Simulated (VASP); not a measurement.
A run of VASP 6.6.1 is set up as follows.

File INCAR:

```
SYSTEM = WS2
  ALGO = Normal
  EDIFF = 1E-6
  ENCUT = 520
  GGA = PE
  ISIF = 2
  ISMEAR = -1
  LASPH = .TRUE.
  LCHARG = .FALSE.
  LREAL = .FALSE.
  LWAVE = .FALSE.
  NBANDS = 20
  NELM = 100
  PREC = Accurate
  SIGMA = 0.02
```

KPOINTS

```
k-points
0
G
  10 10 10
  0 0 0
```

POSCAR

```
WS2
1.0
    1.5858866962      0.9156121110      6.2374692460
   -1.5858866962      0.9156121110      6.2374692460
    0.0000000000     -1.8312242219      6.2374692460
W S
1 2
Direct
   -0.0000115687     -0.0000115687     -0.0000115687
    0.4167981751      0.4167981751      0.4167981751
    0.2498800602      0.2498800602      0.2498800602
```

Potentials or basis: VASP PAW PBE potentials, release 64 (W_sv, S).

Run with:

```console
$ cat potpaw_PBE.64/W_sv/POTCAR potpaw_PBE.64/S/POTCAR > POTCAR
$ mpirun -np 1 vasp_std > vasp.out
```

Problem. Predict the largest force.

Solution. 0.197 eV/Å.

Problem. Predict the pressure.

Solution. 3.2 GPa.

Stress tensor (GPa, compression positive):
```
2.78 0.00 0.00
0.00 2.78 0.00
0.00 0.00 4.12
```

Caveat: the cell stands under pressure.

The PBE single point behind this (3 atoms in its input) took 2.4 min of wall time on one MPI rank of Intel Xeon 6975P-C (Granite Rapids). The host was shared with other jobs.
